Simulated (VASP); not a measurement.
# Te3MoPt (R-3m) in VASP: notebook

Runs on Te3MoPt. Level: PBE. Tasks: relaxation of cell and atoms, single point.

Everything below comes from runs of VASP 6.6.1. Logs are shortened: lines on timing, memory, paths and dates and some standing lists are left out, and cuts for length are marked.

## 1. The cell of the first run

It takes space group R-3m (No. 166, trigonal). The conventional cell has a = 6.436 Å, b = 6.436 Å, c = 12.033 Å, α = 90.00°, β = 90.00°, γ = 120.00°. Te (site symmetry 2/m) has 2 Mo at 2.73 Å and 4 Te at 3.22 Å and 2 Pt at 3.22 Å within 3.6 Å. Mo (site symmetry -3m) has 6 Te at 2.73 Å within 3.6 Å. Within 4.5 Å of Pt (site symmetry -3m) lie 12 Te at 3.22 to 4.42 Å and 6 Mo at 4.22 Å.

The cell was generated, and may not be a known phase.

## 2. Relaxation of cell and atoms, PBE

Contents of INCAR:

```
SYSTEM = Te3MoPt
ALGO = Normal
EDIFF = 1E-6
EDIFFG = -0.04
ENCUT = 600
GGA = PE
IBRION = 2
ISIF = 3
ISMEAR = 0
LASPH = .TRUE.
LCHARG = .FALSE.
LREAL = .FALSE.
LWAVE = .FALSE.
NELM = 60
NSW = 90
PREC = Accurate
SIGMA = 0.1
```

Contents of KPOINTS:

```
k-points
0
G
  3 3 3
  0 0 0
```

Contents of POSCAR:

```
Te3MoPt
1.0
    3.2181674300      1.8580098300      4.0108421100
   -3.2181674300      1.8580098300      4.0108421100
    0.0000000000     -3.7160196600      4.0108421100
Te Mo Pt
3 1 1
Direct
    0.5000000000      0.5000000000      0.0000000000
    0.0000000000      0.5000000000      0.5000000000
    0.5000000000      0.0000000000      0.5000000000
    0.5000000000      0.5000000000      0.5000000000
    0.0000000000      0.0000000000      0.0000000000
```

Potentials or basis: VASP PAW PBE potentials, release 64 (Te, Mo_sv, Pt).

On the command line:

```
$ cat potpaw_PBE.64/Te/POTCAR potpaw_PBE.64/Mo_sv/POTCAR potpaw_PBE.64/Pt/POTCAR > POTCAR
$ mpirun -np 1 vasp_std > vasp.out
```

OUTCAR:

```text
SYSTEM = Te3MoPt
   EDIFF = 1E-6
   EDIFFG = -0.04
   ENCUT = 600
   GGA = PE
   IBRION = 2
   ISIF = 3
   ISMEAR = 0
   LASPH = .TRUE.
   LREAL = .FALSE.
   NELM = 60
   NSW = 90
   PREC = Accurate

 ion  position               nearest neighbor table
   1  0.500  0.500  0.000-   4 2.73   4 2.73   3 3.22   2 3.22   3 3.22   2 3.22   5 3.22   5 3.22

   2  0.000  0.500  0.500-   4 2.73   4 2.73   5 3.22   5 3.22   1 3.22   1 3.22   3 3.22   3 3.22

   3  0.500  0.000  0.500-   4 2.73   4 2.73   5 3.22   1 3.22   1 3.22   5 3.22   2 3.22   2 3.22

   4  0.500  0.500  0.500-   1 2.73   1 2.73   3 2.73   2 2.73   3 2.73   2 2.73
   5  0.000  0.000  0.000-   2 3.22   3 3.22   2 3.22   3 3.22   1 3.22   1 3.22

  LATTYP: Found a trigonal (rhomboedric) cell.
 ALAT       =     5.4676920695
 COS(alpha) =     0.3071500815

  Lattice vectors:

 A1 = (   3.2181674300,   1.8580098300,   4.0108421100)
 A2 = (  -3.2181674300,   1.8580098300,   4.0108421100)
 A3 = (   0.0000000000,  -3.7160196600,   4.0108421100)

Analysis of symmetry for initial positions (statically):
=====================================================================
 Subroutine PRICEL returns:
 Original cell was already a primitive cell.

 Routine SETGRP: Setting up the symmetry group for a
 trigonal (rhombohedral) supercell.

 Subroutine GETGRP returns: Found 12 space group operations
 (whereof 12 operations were pure point group operations)
 out of a pool of 12 trial point group operations.

The static configuration has the point symmetry D_3d.

Analysis of symmetry for dynamics (positions and initial velocities):
=====================================================================
 Subroutine PRICEL returns:
 Original cell was already a primitive cell.

 Routine SETGRP: Setting up the symmetry group for a
 trigonal (rhombohedral) supercell.

 Subroutine GETGRP returns: Found 12 space group operations
 (whereof 12 operations were pure point group operations)
 out of a pool of 12 trial point group operations.

The dynamic configuration has the point symmetry D_3d.

 Subroutine INISYM returns: Found 12 space group operations
 (whereof 12 operations are pure point group operations),
 and found     1 'primitive' translations

----------------------------------------------------------------------------------------

                                     Primitive cell

  volume of cell :     143.8943

[... 79 lines left out ...]
   IBRION =      2    ionic relax: 0-MD 1-quasi-New 2-CG
   NFREE  =      1    steps in history (QN), initial steepest desc. (CG)
   ISIF   =      3    stress and relaxation
   ISYM   =      2    0-nonsym 1-usesym 2-fastsym
   POTIM  = 0.5000    time-step for ionic-motion
   TEBEG  =    0.0;   TEEND  =   0.0 temperature during run
   PSTRESS=    0.0 pullay stress
   NELECT =      42.0000    total number of electrons
   NUPDOWN=      -1.0000    fix difference up-down
   EMIN   =  10.00;   EMAX   =-10.00  energy-range for DOS
   EFERMI =   0.00;   METHOD = LEGACY
   ISMEAR =     0;   SIGMA  =   0.10  broadening in eV -4-tet -1-fermi 0-gaus
   EFERMI_NEDOS =   21; number of points for ismear=-14 and -15
   IALGO  =     38    algorithm
   IMIX   =      4    mixing-type and parameters
     AMIX     =   0.40;   BMIX     =  1.00
     AMIX_MAG =   1.60;   BMIX_MAG =  1.00
  volume/ion in A,a.u.               =      28.78       194.21
  Fermi-wavevector in a.u.,A,eV,Ry     =   1.085951  2.052149 16.045200  1.179289
  Thomas-Fermi vector in A             =   2.222076
   LORBIT       =      0    0 simple, 1 ext, 2 COOP (PROOUT), +10 PAW based schemes
   GGA     = PE    functional components
   LHFCALC =     F    Hartree Fock is set to
   AEXX    =    0.0000 exact exchange contribution
   IVDW    =     0    specifies the selected vdW correction
   LEPSILON=     F    determine dielectric tensor
   LRPA    =     F    only Hartree local field effects (RPA)
 conjugate gradient relaxation of ions
 non-spin polarized calculation
 Gauss-broadening in eV      SIGMA  =   0.10
  energy-cutoff  :      600.00
  volume of cell :      143.89
 maximum number of plane-waves:      4813
 NGX is ok and might be reduce to    48

--------------------------------------- Ionic step        1  -------------------------------------------

 number of electron      42.0000001 magnetization

 Free energy of the ion-electron system (eV)
  ---------------------------------------------------
  ext. energy  EPLUGINS =         0.00000000
  ---------------------------------------------------
  free energy    TOTEN  =       -22.29843225 eV

  energy without entropy =      -22.25063618  energy(sigma->0) =      -22.27453421

------------------------ aborting loop because EDIFF is reached ----------------------------------------

  FORCE on cell =-STRESS in cart. coord.  units (eV):
  Direction    XX          YY          ZZ          XY          YZ          ZX
  --------------------------------------------------------------------------------------
  -------------------------------------------------------------------------------------
  Total       -2.9778082     -2.9778082     -2.4864758      0.0000000     -0.0000000     -0.0000000
  in kB      -33.1561310    -33.1561310    -27.6854350      0.0000000     -0.0000000     -0.0000000
  external PRESSURE =     -31.3325657 kB  Pullay stress =       0.0000000 kB
[... 26 lines left out ...]
--------------------------------------- Ionic step        2  -------------------------------------------

 number of electron      42.0000000 magnetization

 E-fermi :   7.3203     XC(G=0): -10.0961

 val. band max:        7.2986581002   @ k =  -0.3333   0.3333   0.3333
 cond. band min:       7.3584614768   @ k =   0.0000   0.0000   0.0000
 fundamental gap:      0.0598033766
 Fermi energy:         7.3202650721

 k-point     1 :       0.0000    0.0000    0.0000
  band No.  band energies     occupation
      1     -53.7573      2.00000
      2     -28.1261      2.00000
      3     -27.8573      2.00000
      4     -27.8573      2.00000
      5      -6.7537      2.00000
      6      -3.7748      2.00000
[... 312 lines left out ...]
--------------------------------------- Ionic step        6  -------------------------------------------

 number of electron      41.9999999 magnetization

 Free energy of the ion-electron system (eV)
  ---------------------------------------------------
  ext. energy  EPLUGINS =         0.00000000
  ---------------------------------------------------
  free energy    TOTEN  =       -22.37160624 eV

  energy without entropy =      -22.32452879  energy(sigma->0) =      -22.34806751

 E-fermi :   6.9112     XC(G=0):  -9.9363

 val. band max:        6.8941878767   @ k =  -0.3333   0.3333   0.3333
 cond. band min:       6.9381859577   @ k =  -0.3333   0.3333   0.0000
 fundamental gap:      0.0439980811
 Fermi energy:         6.9112180200

 k-point     1 :       0.0000    0.0000    0.0000
  band No.  band energies     occupation
      1     -54.1815      2.00000
      2     -28.5077      2.00000
      3     -28.2716      2.00000
      4     -28.2716      2.00000
      5      -6.9700      2.00000
      6      -4.0926      2.00000
[... 189 lines left out ...]
  FREE ENERGIE OF THE ION-ELECTRON SYSTEM (eV)
  ---------------------------------------------------
  free  energy   TOTEN  =       -22.3716062408 eV

  energy  without entropy=      -22.3245287871  energy(sigma->0) =      -22.34806751

 reached required accuracy - stopping structural energy minimisation
```

CONTCAR:

```text
Te3MoPt
   1.00000000000000
     3.1490673887586280    1.8181149027170227    3.9857007922070569
    -3.1490673887586280    1.8181149027170227    3.9857007922070569
     0.0000000000000000   -3.6362298054340454    3.9857007922070569
  Te              Mo              Pt
     3     1     1
Direct
     0.5000000000000000    0.5000000000000000    0.0000000000000000
     0.0000000000000000    0.5000000000000000    0.5000000000000000
     0.5000000000000000    0.0000000000000000    0.5000000000000000
     0.5000000000000000    0.5000000000000000    0.5000000000000000
     1.0000000000000000    0.0000000000000000    1.0000000000000000

  0.00000000E+00  0.00000000E+00  0.00000000E+00
  0.00000000E+00  0.00000000E+00  0.00000000E+00
  0.00000000E+00  0.00000000E+00  0.00000000E+00
  0.00000000E+00  0.00000000E+00  0.00000000E+00
  0.00000000E+00  0.00000000E+00  0.00000000E+00
```

Wall time 2.2 min (1 thread of Intel Xeon Platinum 8488C (Sapphire Rapids), shared host); peak memory 0.35 GiB.

Results:

```
Free energy                           : -22.3716 eV
Relaxed volume                        : 27.38 Å³/atom
Relaxed cell                          : a = 5.395 Å, b = 5.395 Å, c = 5.395 Å, α = 71.42°, β = 71.42°, γ = 71.42°
Space group after relaxing (to 0.1 Å) : R-3m (No. 166)
Energy gained by relaxing             : 14.6 meV/atom
Ionic steps                           : 6
Pressure after relaxing               : 0.1 GPa
Band gap on the k mesh                : zero (bands 21 and 22 overlap by 0.26 eV)
```

Step by step:
| step | energy change (eV) | largest force (eV/Å) | pressure (GPa) | volume (Å³) |
| --- | --- | --- | --- | --- |
| 1 | 0.0000 | 0.0000 | -3.13 | 143.89 |
| 2 | -0.0342 | 0.0000 | 2.70 | 132.49 |
| 3 | -0.0710 | 0.0000 | 0.01 | 137.05 |
| 4 | -0.0710 | 0.0000 | 0.08 | 136.92 |
| 5 | -0.0720 | 0.0000 | 0.08 | 136.92 |
| 6 | -0.0732 | 0.0000 | 0.09 | 136.92 |

Final structure:
```
Te Mo Pt
1.0
     3.14907    1.81811    3.98570
    -3.14907    1.81811    3.98570
     0.00000   -3.63623    3.98570
Te Mo Pt
3 1 1
Direct
  0.50000 0.50000 0.00000
  0.00000 0.50000 0.50000
  0.50000 0.00000 0.50000
  0.50000 0.50000 0.50000
  0.00000 0.00000 0.00000
```

Levels at points of the mesh, in eV from the Fermi level:
```tsv
k point	band 17	band 18	band 19	band 20	band 21	band 22	band 23	band 24	band 25
(0.00, 0.00, 0.00)	-1.77	-1.77	-1.41	-0.54	-0.54	0.06	0.37	0.37	0.99
```

Caveat: the k points lie up to 0.42 Å⁻¹ apart in the final cell; spin-orbit coupling is left out, which moves the levels of the heavy elements.

## 3. Single point, PBE

This run uses another cell than the first one, of 27.33 Å³/atom.

Contents of INCAR:

```
SYSTEM = Te3MoPt
PREC = Accurate
ENCUT = 520
EDIFF = 1E-6
ISMEAR = 0
SIGMA = 0.1
LREAL = .FALSE.
LASPH = .TRUE.
NELM = 80
ALGO = Normal
ISIF = 2
LWAVE = .FALSE.
LCHARG = .FALSE.
GGA = PE
NBANDS = 29
```

Contents of KPOINTS:

```
regular mesh
0
G
  6 6 6
  0 0 0
```

Changes to POSCAR since step 2:

```diff
@@ -2,5 +2,5 @@
 1.0
-    3.2181674300      1.8580098300      4.0108421100
-   -3.2181674300      1.8580098300      4.0108421100
-    0.0000000000     -3.7160196600      4.0108421100
+    3.1864122398      1.8396759644      3.8853322144
+   -3.1864122398      1.8396759644      3.8853322144
+    0.0000000000     -3.6793519289      3.8853322144
 Te Mo Pt
```

Potentials or basis: VASP PAW PBE potentials, release 64 (Te, Mo_sv, Pt).

On the command line:

```
$ cat potpaw_PBE.64/Te/POTCAR potpaw_PBE.64/Mo_sv/POTCAR potpaw_PBE.64/Pt/POTCAR > POTCAR
$ mpirun -np 1 vasp_std > vasp.out
```

It took 83 s on 1 thread of Intel Xeon Platinum 8488C (Sapphire Rapids), shared host; peak memory 0.31 GiB.

The run converged. Its results:

* Free energy: -22.5586 eV
* Pressure: -0.1 GPa
* Band gap on the k mesh: zero (bands 21 and 22 overlap by 0.78 eV)

Levels at points of the mesh, in eV from the Fermi level:
```csv
k point,band 17,band 18,band 19,band 20,band 21,band 22,band 23,band 24,band 25,band 26
"(0.00, 0.00, 0.00)",-1.61,-1.61,-1.26,-0.54,-0.54,0.02,0.40,0.40,0.84,1.69
"(0.50, 0.00, 0.00)",-1.38,-0.99,-0.80,-0.56,-0.04,0.07,0.18,0.64,1.49,2.14
"(0.50, 0.50, 0.00)",-1.36,-1.06,-0.88,-0.84,-0.10,0.28,0.93,1.05,2.10,2.83
"(0.50, 0.50, 0.50)",-1.19,-1.19,-0.79,0.20,0.41,0.41,1.27,1.33,1.33,5.18
```

Caveat: spin-orbit coupling is left out, which moves the levels of the heavy elements.

## 4. Single point, PBE, collinear spin

This run uses another cell than the first one, of 27.33 Å³/atom.

Contents of INCAR:

```
  PREC = Accurate
  ENCUT = 520
  EDIFF = 1E-6
  ISMEAR = 0
  SIGMA = 0.1
  LREAL = F
  LASPH = T
  NELM = 150
  ALGO = Normal
  ISIF = 2
  LWAVE = F
  LCHARG = F
  ISPIN = 2
  MAGMOM = 0 0 0 1 0
  LORBIT = 11
  LMAXMIX = 4
  GGA = PE
  NBANDS = 33
```

Contents of KPOINTS:

```
Automatic mesh
0
Gamma
  3 3 3
```

Changes to POSCAR since step 3:

```diff
@@ -4,3 +4,3 @@
    -3.1864122398      1.8396759644      3.8853322144
-    0.0000000000     -3.6793519289      3.8853322144
+    0.0000000000     -3.6793519288      3.8853322144
 Te Mo Pt
```

On the command line:

```
$ cat potpaw_PBE.64/Te/POTCAR potpaw_PBE.64/Mo_sv/POTCAR potpaw_PBE.64/Pt/POTCAR > POTCAR
$ mpirun -np 1 vasp_std > vasp.out
```

It took 99 s on 1 thread of Intel Xeon Platinum 8488C (Sapphire Rapids), shared host; peak memory 0.3 GiB.

Results (log left out):

| Quantity | Value |
| --- | --- |
| Free energy | -22.3554 eV |
| Pressure | 0.2 GPa |
| Band gap on the k mesh | zero (filled and empty bands overlap) |
| Net moment | 0.00 μB per cell |
| Valence electrons inside the program's atomic spheres | Te 3.33; Mo 12.46; Pt 8.89 |

Stress tensor (GPa, compression positive):
```
-0.17  0.00  0.00
 0.00 -0.17  0.00
 0.00  0.00  1.08
```

Levels at points of the mesh, in eV from the Fermi level:
Spin up:
| k point | band 19 | band 20 | band 21 | band 22 | band 23 | band 24 |
| --- | --- | --- | --- | --- | --- | --- |
| (0.00, 0.00, 0.00) | -1.34 | -0.59 | -0.59 | -0.03 | 0.37 | 0.37 |
Spin down:
```
           k point  band 19  band 20  band 21  band 22  band 23  band 24
(0.00, 0.00, 0.00)    -1.34    -0.59    -0.59    -0.03     0.37     0.37
```

Caveat: the k points lie up to 0.42 Å⁻¹ apart; spin-orbit coupling is left out, which moves the levels of the heavy elements.

## 5. Relaxation of cell and atoms, PBE

This run uses another cell than the first one, of 27.54 Å³/atom.

Contents of INCAR:

```
ALGO = Normal
EDIFF = 1E-6
EDIFFG = -0.04
ENCUT = 600
GGA = PE
IBRION = 2
ISIF = 3
ISMEAR = 0
LASPH = True
LCHARG = False
LREAL = False
LWAVE = False
NELM = 100
NSW = 90
PREC = Accurate
SIGMA = 0.1
```

Contents of KPOINTS:

```
k-points
0
Gamma
  6 6 6
```

Changes to POSCAR since step 4:

```diff
@@ -2,5 +2,5 @@
 1.0
-    3.1864122398      1.8396759644      3.8853322144
-   -3.1864122398      1.8396759644      3.8853322144
-    0.0000000000     -3.6793519288      3.8853322144
+    3.1642753544      1.8268952276      3.9706356302
+   -3.1642753544      1.8268952276      3.9706356302
+    0.0000000000     -3.6537904553      3.9706356302
 Te Mo Pt
```

On the command line:

```
$ cat potpaw_PBE.64/Te/POTCAR potpaw_PBE.64/Mo_sv/POTCAR potpaw_PBE.64/Pt/POTCAR > POTCAR
$ mpirun -np 1 vasp_std > vasp.out
```

Wall time 6.8 min (1 thread of Intel Xeon Platinum 8488C (Sapphire Rapids), shared host); peak memory 0.42 GiB.

The run converged. Its results:

```yaml
Free_energy: -22.5588 eV
Relaxed_volume: 27.31 Å³/atom
Relaxed_cell: a = 5.346 Å, b = 5.346 Å, c = 5.346 Å, α = 73.22°, β = 73.22°, γ = 73.22°
Space_group_after_relaxing_to_0.1_Å: R-3m (No. 166)
Energy_gained_by_relaxing: 2.1 meV/atom
Ionic_steps: 5
Pressure_after_relaxing: 0.0 GPa
Band_gap_on_the_k_mesh: zero (bands 21 and 22 overlap by 0.79 eV)
```

The path:
```
step  energy change (eV)  largest force (eV/Å)  pressure (GPa)  volume (Å³)
   1              0.0000                0.0000           -0.59       137.72
   2             -0.0049                0.0000            0.47       135.72
   3             -0.0051                0.0000            0.30       136.03
   4             -0.0087                0.0000            0.18       136.23
   5             -0.0107                0.0000            0.00       136.53
```

Final structure:
```xyz
5
Lattice="3.1884 1.8408 3.8769 -3.1884 1.8408 3.8769 0.0000 -3.6817 3.8769" Properties=species:S:1:pos:R:3 pbc="T T T"
Te    0.0000    1.8408    3.8769
Te   -1.5942   -0.9204    3.8769
Te    1.5942   -0.9204    3.8769
Mo    0.0000    0.0000    5.8153
Pt    0.0000    0.0000    0.0000
```

Levels at points of the mesh, in eV from the Fermi level:
| k point | band 19 | band 20 | band 21 | band 22 | band 23 | band 24 |
| --- | --- | --- | --- | --- | --- | --- |
| (0.00, 0.00, 0.00) | -1.26 | -0.54 | -0.54 | 0.01 | 0.40 | 0.40 |
| (0.50, 0.00, 0.00) | -0.80 | -0.55 | -0.04 | 0.07 | 0.19 | 0.64 |
| (0.50, 0.50, 0.00) | -0.88 | -0.84 | -0.10 | 0.29 | 0.94 | 1.05 |
| (0.50, 0.50, 0.50) | -0.80 | 0.20 | 0.41 | 0.41 | 1.26 | 1.32 |

Caveat: spin-orbit coupling is left out, which moves the levels of the heavy elements.

## 6. Single point, PBE, collinear spin

This run uses another cell than the first one, of 27.36 Å³/atom.

Contents of INCAR:

```
  ALGO = Normal
  EDIFF = 1E-6
  ENCUT = 520
  GGA = PE
  ISIF = 2
  ISMEAR = 0
  ISPIN = 2
  LASPH = True
  LCHARG = False
  LMAXMIX = 4
  LORBIT = 11
  LREAL = False
  LWAVE = False
  MAGMOM = 0 0 0 1.28 0
  NBANDS = 33
  NELM = 150
  PREC = Accurate
  SIGMA = 0.1
```

KPOINTS is that of step 5.

Changes to POSCAR since step 5:

```diff
@@ -2,5 +2,5 @@
 1.0
-    3.1642753544      1.8268952276      3.9706356302
-   -3.1642753544      1.8268952276      3.9706356302
-    0.0000000000     -3.6537904553      3.9706356302
+    3.1882624292      1.8407441717      3.8843790780
+   -3.1882624292      1.8407441717      3.8843790780
+    0.0000000000     -3.6814883435      3.8843790780
 Te Mo Pt
```

Potentials or basis: VASP PAW PBE potentials, release 64 (Te, Mo_sv, Pt).

On the command line:

```
$ cat potpaw_PBE.64/Te/POTCAR potpaw_PBE.64/Mo_sv/POTCAR potpaw_PBE.64/Pt/POTCAR > POTCAR
$ mpirun -np 1 vasp_std > vasp.out
```

Wall time 4.5 min (1 thread of Intel Xeon Platinum 8488C (Sapphire Rapids), shared host); peak memory 0.44 GiB.

It converged, with:

```yaml
Free_energy: -22.5586 eV
Pressure: -0.1 GPa
Net_moment: 0.06 μB per cell
Site_moments: Te +0.00; Mo +0.05; Pt +0.00 μB
Valence_electrons_inside_the_program's_atomic_spheres: Te 3.33; Mo 12.47; Pt 8.90
```

Levels at points of the mesh, in eV from the Fermi level:
Spin up:
| k point | band 19 | band 20 | band 21 | band 22 | band 23 | band 24 |
| --- | --- | --- | --- | --- | --- | --- |
| (0.00, 0.00, 0.00) | -1.26 | -0.55 | -0.55 | 0.00 | 0.39 | 0.39 |
| (0.50, 0.00, 0.00) | -0.80 | -0.56 | -0.04 | 0.06 | 0.17 | 0.62 |
| (0.50, 0.50, 0.00) | -0.89 | -0.84 | -0.11 | 0.27 | 0.92 | 1.03 |
| (0.50, 0.50, 0.50) | -0.79 | 0.18 | 0.39 | 0.39 | 1.26 | 1.32 |
Spin down:
```tsv
k point	band 17	band 18	band 19	band 20	band 21	band 22	band 23	band 24	band 25	band 26
(0.00, 0.00, 0.00)	-1.60	-1.60	-1.26	-0.53	-0.53	0.02	0.41	0.41	0.83	1.68
(0.50, 0.00, 0.00)	-1.37	-0.98	-0.80	-0.55	-0.04	0.08	0.20	0.65	1.50	2.13
(0.50, 0.50, 0.00)	-1.35	-1.06	-0.88	-0.84	-0.09	0.30	0.94	1.06	2.09	2.82
(0.50, 0.50, 0.50)	-1.19	-1.19	-0.79	0.22	0.42	0.42	1.26	1.32	1.32	5.18
```

Caveat: spin-orbit coupling is left out, which moves the levels of the heavy elements.

## 7. Summary

| task | spin | cell | k mesh | cutoff (eV) | gap on the mesh (eV) | pressure (GPa) | moment (μB) | relaxed volume (Å³/atom) |
| --- | --- | --- | --- | --- | --- | --- | --- | --- |
| relaxation of cell and atoms | off | relaxed from a = 5.468 Å, angles 72.1°, 5 atoms | 3 × 3 × 3 | 600 | none | 0.1 | - | 27.38 |
| single point | off | a = 5.351 Å, angles 73.1°, 5 atoms | 6 × 6 × 6 | 520 | none | -0.1 | - | - |
| single point | collinear | a = 5.351 Å, angles 73.1°, 5 atoms | 3 × 3 × 3 | 520 | none | 0.2 | 0.00 | - |
| relaxation of cell and atoms | off | relaxed from a = 5.396 Å, angles 71.8°, 5 atoms | 6 × 6 × 6 | 600 | none | 0.0 | - | 27.31 |
| single point | collinear | a = 5.352 Å, angles 73.1°, 5 atoms | 6 × 6 × 6 | 520 | none | -0.1 | 0.06 | - |

Alike in all rows: level PBE; potentials or basis VASP PAW PBE potentials, release 64 (Te, Mo_sv, Pt); smearing gaussian 0.1 eV.

Caveats: some runs use coarse meshes; spin-orbit coupling is left out, which moves the levels of the heavy elements.

Total energies depend on the potentials used, so only differences within one code and one set of settings carry meaning.

The gap in the log of VASP goes by the Fermi energy; the results here count the filled bands.